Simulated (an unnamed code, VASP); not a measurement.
LiTaO3: VASP beside the unnamed code

```xyz
10
Lattice="2.5695 1.4835 4.5883 -2.5695 1.4835 4.5883 0.0000 -2.9670 4.5883" Properties=species:S:1:pos:R:3 pbc="T T T"
Li    0.0000    0.0000   10.0152
Li    0.0000    0.0000    3.1327
Ta    0.0000    0.0000   13.7759
Ta    0.0000    0.0000    6.8935
O    -0.9399   -1.2737    8.1695
O    -0.6332    1.4508    8.1695
O     1.5730   -0.1771    8.1695
O     0.6332   -1.5161    5.8753
O     0.9964    1.3064    5.8753
O    -1.6296    0.2097    5.8753
```

Change from the starting cell: polar distortion scaled by 0.70.

Alike in both runs: task single point; functional PBEsol; k mesh 6 × 6 × 6; no spin polarisation.

|  | VASP | unnamed code |
| --- | --- | --- |
| version | VASP 6.6.1 | unnamed code |
| potentials or method | VASP PAW PBE potentials, release 64 (Li_sv, Ta_pv, O) | scalar-relativistic, plane waves, PAW |
| plane-wave cutoff (eV) | 750 | 420 |
| occupations | gaussian, width 0.01 eV | fixed |
| valence electrons in the cell | 64 | 68 |

|  | VASP | unnamed code | unnamed code less VASP |
| --- | --- | --- | --- |
| gap on the k mesh at the Fermi level (eV) | 3.53 | 3.58 | +0.049 |
| least direct gap on the mesh (eV) | 3.59 | 3.64 | +0.052 |
| pressure (GPa) | 1.3 | 0.4 | -0.84 |
| traceless stress, the component that is largest in VASP (GPa) | -0.88 | -0.82 | +0.055 |
| rms of the force components (eV/Å) | 0.054 | 0.055 | +0.0017 |

VASP's potentials were made for PBE, not for PBEsol, and the unnamed code warns of the same on its side. Atom by atom the forces differ by 0.030 eV/Å (rms over components). VASP's potentials hold 64 valence electrons a cell and the unnamed code's 68, so a difference there can come from the potentials and not from the codes.

Neither program's run includes spin-orbit coupling.

Time and hardware:

- unnamed code: 2.6 s of wall time on 8 threads of an AMD EPYC 9R45 (Zen 5), started by `dft run input.yaml --threads 8 --pin off --max-ram 22528MiB --backend cpu --events-out ev --progress --plain --runs-dir out`.

Each run was timed once on a host shared with other jobs, which can slow it. A time includes anything else that the run computed. The unnamed code was a development build.
